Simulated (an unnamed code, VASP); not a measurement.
# One calculation of Cu3Ni2, two programs

```
CELL_PARAMETERS angstrom
2.51811 0.00000 0.00000
-1.25905 2.18075 0.00000
0.00000 0.00000 20.85884
ATOMIC_POSITIONS crystal
Cu 0.33333 0.66667 0.94904
Cu 0.33333 0.66667 0.55096
Cu 0.33333 0.66667 0.75000
Cu 0.66667 0.33333 0.05096
Cu 0.66667 0.33333 0.25000
Cu 0.66667 0.33333 0.44904
Ni 0.33333 0.66667 0.15034
Ni 0.33333 0.66667 0.34966
Ni 0.66667 0.33333 0.65034
Ni 0.66667 0.33333 0.84966
```

Alike in both runs: functional PBE; k mesh 18 × 18 × 2; occupations gaussian, width 0.1 eV; no spin polarisation.

The unnamed code relaxed the structure, and its values are those at the end. VASP's run is a single point on that final structure, the one shown.

|  | VASP | unnamed code |
| --- | --- | --- |
| version | VASP 6.6.1 | unnamed code |
| potentials or method | VASP PAW PBE potentials, release 64 (Cu, Ni) | scalar-relativistic, plane waves, PAW |
| plane-wave cutoff (eV) | 520 | 420 |
| valence electrons in the cell | 106 | 186 |

```tsv
	VASP	unnamed code	unnamed code less VASP
gap on the k mesh at the Fermi level (eV)	none	none	-
pressure (GPa)	0.3	0.0	-0.30
rms of the force components (eV/Å)	0.004	0.001	-0.0035
```

A gap of «none» marks a metal or a gap that the smearing closes. VASP's potentials hold 106 valence electrons a cell and the unnamed code's 186, so a difference there can come from the potentials and not from the codes.

Run times:

|  | unnamed code | VASP |
| --- | --- | --- |
| wall time | 59 s | not given |
| run on | 4 threads | 1 core |
| processor | Arm Neoverse V1 | AMD EPYC 7571 |
| launch command | `dft run input.yaml --threads 4 --pin off --max-ram 8192MiB --backend cpu --events-out ev --progress --plain --runs-dir out` | `mpirun -np 1 vasp_std > vasp.out` |

Each time is that of a single run on a shared host, so it is rough. The unnamed code's time covers its whole relaxation, of 3 steps. The unnamed code was a development build. These times show the scale of the cost.
